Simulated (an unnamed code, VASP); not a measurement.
## One calculation of TiO2, two programs

File POSCAR:

```
TiO2
1.0
    4.6019317318      0.0000000000      0.0000000000
    0.0000000000      5.5642750640      0.0000000000
    0.0000000000      0.0000000000      4.9061946477
Ti O
4 8
Direct
    0.5000000000      0.6708560041      0.7500000000
    0.0000000000      0.8291439959      0.2500000000
    0.5000000000      0.3291439959      0.2500000000
    0.0000000000      0.1708560041      0.7500000000
    0.7271562047      0.6166087122      0.0816330284
    0.2271562047      0.8833912878      0.9183669716
    0.7728437953      0.8833912878      0.5816330284
    0.2728437953      0.6166087122      0.4183669716
    0.7271562047      0.3833912878      0.5816330284
    0.2271562047      0.1166087122      0.4183669716
    0.7728437953      0.1166087122      0.0816330284
    0.2728437953      0.3833912878      0.9183669716
```

File INCAR.step1:

```
PREC     = Accurate       # precision mode
ENCUT    = 520            # plane-wave cutoff, eV
ISMEAR   = 0              # smearing method
SIGMA    = 0.02           # smearing width, eV
LREAL    = False          # projectors in reciprocal space
LASPH    = True           # aspherical terms in the spheres
NELM     = 150            # most SCF steps
LMAXMIX  = 4              # l up to which the mixer works
LDAU     = True           # DFT+U
LDAUTYPE = 2            
LDAUL    = 2 -1           # shell
LDAUU    = 4 0            # U, eV
LDAUJ    = 0 0          
NBANDS   = 60             # bands
GGA      = PE             # functional
ALGO     = Normal         # electronic algorithm
EDIFF    = 1E-4           # SCF threshold, eV
LWAVE    = True           # write WAVECAR
LCHARG   = False          # write CHGCAR
KPAR     = 4
```

INCAR.step2

```
PREC     = Accurate       # precision mode
ENCUT    = 520            # plane-wave cutoff, eV
EDIFF    = 1E-6           # SCF threshold, eV
ISMEAR   = 0              # smearing method
SIGMA    = 0.02           # smearing width, eV
LREAL    = False          # projectors in reciprocal space
LASPH    = True           # aspherical terms in the spheres
NELM     = 150            # most SCF steps
ALGO     = Normal         # electronic algorithm
ISIF     = 2              # what is computed and relaxed
LWAVE    = False          # write WAVECAR
LCHARG   = True           # write CHGCAR
LMAXMIX  = 4              # l up to which the mixer works
LDAU     = True           # DFT+U
LDAUTYPE = 2            
LDAUL    = 2 -1           # shell
LDAUU    = 4 0            # U, eV
LDAUJ    = 0 0          
LDAUPRINT= 1            
METAGGA  = R2SCAN         # meta-GGA
LMIXTAU  = True         
LVHAR    = True         
NBANDS   = 60             # bands
ISTART   = 1            
KPAR     = 4
```

File KPOINTS:

```
regular mesh
0
Gamma
  6 4 6
```

Input for the unnamed code:

```yaml
crystal:
  lattice:
    - [4.6019317318, 0.0, 0.0]
    - [0.0, 5.564275064, 0.0]
    - [0.0, 0.0, 4.9061946477]
  atoms:
    - { symbol: Ti, position: [0.5, 0.6708560041, 0.75] }
    - { symbol: Ti, position: [0.0, 0.8291439959, 0.25] }
    - { symbol: Ti, position: [0.5, 0.3291439959, 0.25] }
    - { symbol: Ti, position: [0.0, 0.1708560041, 0.75] }
    - { symbol: O, position: [0.7271562047, 0.6166087122, 0.0816330284] }
    - { symbol: O, position: [0.2271562047, 0.8833912878, 0.9183669716] }
    - { symbol: O, position: [0.7728437953, 0.8833912878, 0.5816330284] }
    - { symbol: O, position: [0.2728437953, 0.6166087122, 0.4183669716] }
    - { symbol: O, position: [0.7271562047, 0.3833912878, 0.5816330284] }
    - { symbol: O, position: [0.2271562047, 0.1166087122, 0.4183669716] }
    - { symbol: O, position: [0.7728437953, 0.1166087122, 0.0816330284] }
    - { symbol: O, position: [0.2728437953, 0.3833912878, 0.9183669716] }
basis:
  ecutwfc: 500
kpoints:
  mp_grid: { grid: [6, 4, 6] }
  band_path: { path: [VBM, CBM], npoints: 2 }
hamiltonian:
  xc: r2scan
  hubbard: { sites: [{ species: Ti, l: d, u_eff: 4.0 }] }
scf:
  occupations: { method: gaussian, width: 0.02 }
output:
  forces: true
  stress: true
  eigenvalues: true
checkpoint:
  read: start.run
  write: ck
  compress: false
  write_wavefunctions: false
  write_every: 100000
```

Alike in both runs: task single point; functional r2SCAN; k mesh 6 × 4 × 6; occupations gaussian, width 0.02 eV; no spin polarisation; Hubbard terms Ti d U = 4.0 eV.

|  | VASP | unnamed code |
| --- | --- | --- |
| version | VASP 6.6.1 | unnamed code |
| potentials or method | VASP PAW PBE potentials, release 64 (Ti_sv, O) | scalar-relativistic, plane waves, PAW |
| plane-wave cutoff (eV) | 520 | 500 |
| valence electrons in the cell | 96 | 96 |

```tsv
	VASP	unnamed code	unnamed code less VASP
gap on the k mesh at the Fermi level (eV)	3.48	3.39	-0.090
least direct gap on the mesh (eV)	3.50	3.42	-0.084
pressure (GPa)	3.0	-2.5	-5.51
traceless stress, the component that is largest in VASP (GPa)	2.91	2.50	-0.417
rms of the force components (eV/Å)	0.131	0.000	-0.1310
```

VASP's potentials were made for PBE, not for r2SCAN. The programs project onto different local orbitals, so the same U acts differently, and such runs can settle in different states. Atom by atom the forces differ by 0.131 eV/Å (rms over components).

How long it took:

|  | unnamed code | VASP |
| --- | --- | --- |
| wall time | 101 s | not given |
| run on | 2 threads | 4 cores (one MPI rank each) |
| processor | Arm Neoverse V1 | virtual AMD Turin |
| launch command | `dft run input.yaml --threads 2 --pin off --max-ram 5120MiB --backend cpu --events-out ev --progress --plain --runs-dir out` | `mpirun -np 4 vasp_std > vasp.out` |

Each run was timed once on a shared host, so it is rough. A time includes anything else that the run computed. The unnamed code was a development build.
